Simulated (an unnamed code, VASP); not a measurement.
AlW3 in VASP and in the unnamed code

```
Al W
1.0
    -1.92319    1.92319    4.28788
     1.92319   -1.92319    4.28788
     1.92319    1.92319   -4.28788
Al W
1 3
Direct
  0.00000 0.00000 0.00000
  0.50000 0.50000 0.00000
  0.25000 0.75000 0.50000
  0.75000 0.25000 0.50000
```

Alike in both runs: functional PBE; k mesh 16 × 16 × 16; occupations gaussian, width 0.1 eV; no spin polarisation.

The unnamed code relaxed the structure, and its values are those at the end. VASP's run is a single point on that final structure, the one shown.

|  | VASP | unnamed code |
| --- | --- | --- |
| version | VASP 6.6.1 | unnamed code |
| potentials or method | VASP PAW PBE potentials, release 64 (Al, W_sv) | scalar-relativistic, plane waves, PAW |
| plane-wave cutoff (eV) | 520 | 420 |
| valence electrons in the cell | 45 | 45 |

|  | VASP | unnamed code | unnamed code less VASP |
| --- | --- | --- | --- |
| gap on the k mesh at the Fermi level (eV) | none | none | - |
| pressure (GPa) | 0.3 | 0.0 | -0.34 |

A gap of «none» marks a metal or a gap that the smearing closes. With one functional, cell and mesh, what is left measures potentials, basis and numerics.

Spin-orbit coupling is off throughout.

Time and hardware:

- unnamed code: 200 s of wall time on 1 thread of an Arm Neoverse V1, started by `dft run input.yaml --threads 1 --pin off --max-ram 2560MiB --backend cpu --events-out ev --progress --plain --runs-dir out`.

Each run was timed once on a shared host, so it is rough. The unnamed code's time covers its whole relaxation, of 6 steps. The unnamed code was a development build. These times show the scale of the cost.
